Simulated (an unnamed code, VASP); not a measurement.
# BaTiO3 in VASP and in the unnamed code

INCAR

```
SYSTEM = BaTiO3
ALGO     = Normal         ! electronic algorithm
EDIFF    = 1E-6           ! SCF threshold, eV
ENCUT    = 1340           ! plane-wave cutoff, eV
GGA      = PE             ! functional
GGA_COMPAT= .FALSE.      
ISIF     = 2              ! what is computed and relaxed
ISMEAR   = 0              ! smearing method
LASPH    = .TRUE.         ! aspherical terms in the spheres
LCHARG   = .TRUE.         ! write CHGCAR
LELF     = .TRUE.         ! ELF
LREAL    = .FALSE.        ! projectors in reciprocal space
LVHAR    = .TRUE.       
LWAVE    = .FALSE.        ! write WAVECAR
NBANDS   = 28             ! bands
NELM     = 120            ! most SCF steps
PREC     = Accurate       ! precision mode
SIGMA    = 0.01           ! smearing width, eV
```

KPOINTS

```
k-points
0
G
  4 4 4
  0 0 0
```

Contents of POSCAR:

```
BaTiO3
1.0
    3.9738700000      0.0491400000     -0.0376400000
    0.0491400000      4.2095200000     -0.0094600000
   -0.0378100000     -0.0095100000      3.9934200000
Ba Ti O
1 1 3
Direct
    0.0072414868      0.9970746646      0.0281481726
    0.5262100000      0.5032200000      0.4668900000
    0.4648300000      0.5315200000      0.0142500000
    0.4559600000      0.9838900000      0.4934600000
    0.0050800000      0.4811500000      0.5275000000
```

Input for the unnamed code:

```yaml
crystal:
  lattice:
    - [3.97387, 0.04914, -0.03764]
    - [0.04914, 4.20952, -0.00946]
    - [-0.03781, -0.00951, 3.99342]
  atoms:
    - { symbol: Ba, position: [0.007241486809828632, 0.9970746645840258, 0.028148172616575977] }
    - { symbol: Ti, position: [0.52621, 0.50322, 0.46689] }
    - { symbol: O, position: [0.46483, 0.53152, 0.01425] }
    - { symbol: O, position: [0.45596, 0.98389, 0.49346] }
    - { symbol: O, position: [0.00508, 0.48115, 0.5275] }
basis:
  ecutwfc: 540.0
  xc_grid: 2
kpoints:
  mp_grid:
    grid: [4, 4, 4]
hamiltonian:
  xc: pbe
scf:
  convergence:
    dr2_threshold: 1.0e-09
  occupations:
    method: fixed
output:
  forces: true
  stress: true
```

Alike in both runs: task single point; functional PBE; k mesh 4 × 4 × 4; no spin polarisation.

|  | VASP | unnamed code |
| --- | --- | --- |
| version | VASP 6.6.1 | unnamed code |
| potentials or method | VASP PAW PBE potentials, release 64 (Ba_sv, Ti_sv, O_h), cutoff 1340 eV | plane waves, PAW |
| occupations | gaussian, width 0.01 eV | fixed |
| valence electrons in the cell | 40 | 40 |

|  | VASP | unnamed code | unnamed code less VASP |
| --- | --- | --- | --- |
| pressure (GPa) | 1.3 | -0.3 | -1.55 |
| traceless stress, the component that is largest in VASP (GPa) | -5.71 | -5.39 | +0.316 |
| rms of the force components (eV/Å) | 0.794 | 0.763 | -0.0310 |

Atom by atom the forces differ by 0.061 eV/Å (rms over components). The unnamed code's warnings: stress scf threshold loose.

Spin-orbit coupling is off throughout.
